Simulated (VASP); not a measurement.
A run of VASP 6.6.1 is set up as follows.

POSCAR

```
Be
1.0
   14.0000000000      0.0000000000      0.0000000000
    0.0000000000     14.4000000000      0.0000000000
    0.0000000000      0.0000000000     14.8000000000
Be
1
Direct
    0.5000000000      0.5000000000      0.5000000000
```

File INCAR.step1:

```
SYSTEM = Be
PREC = Accurate
ENCUT = 520
EDIFF = 1E-5
ISMEAR = -1
SIGMA = 0.01
LREAL = .FALSE.
LASPH = .TRUE.
NELM = 150
ALGO = Normal
ISIF = 2
LWAVE = .TRUE.
LCHARG = .FALSE.
ISPIN = 2
MAGMOM = 0.01
LORBIT = 11
NBANDS = 11
GGA = PE
ISYM = 0
```

The input INCAR.step2:

```
SYSTEM = Be
PREC = Accurate
ENCUT = 520
EDIFF = 1E-6
ISMEAR = -1
SIGMA = 0.01
LREAL = .FALSE.
LASPH = .TRUE.
NELM = 150
ALGO = Normal
ISIF = 2
LWAVE = .FALSE.
LCHARG = .FALSE.
ISPIN = 2
MAGMOM = 0.01
LORBIT = 11
GGA = PE
LHFCALC = .TRUE.
AEXX = 0.25
PRECFOCK = Normal
NBANDS = 11
ISTART = 1
ISYM = 0
```

File KPOINTS:

```
regular mesh
0
G
  1 1 1
  0 0 0
```

Potentials or basis: VASP PAW PBE potentials, release 64 (Be).

Run with:

```sh
$ cat potpaw_PBE.64/Be/POTCAR > POTCAR
$ cp INCAR.step1 INCAR
$ mpirun -np 1 vasp_gam > vasp.out
$ cp INCAR.step2 INCAR
$ mpirun -np 1 vasp_gam > vasp.out
```

Task: What does it give for the pressure?

Result: 0.0 GPa.

Task: Estimate the band gap on the k mesh.

Result: 5.29 eV.

Caveat: the PAW data sets were made with another functional, which shifts forces and pressure a little.

The PBE0 single point behind this took 3.1 min (wall time) on one MPI rank of AMD EPYC 9R45 (Zen 5). The host was shared, so the time is rough.
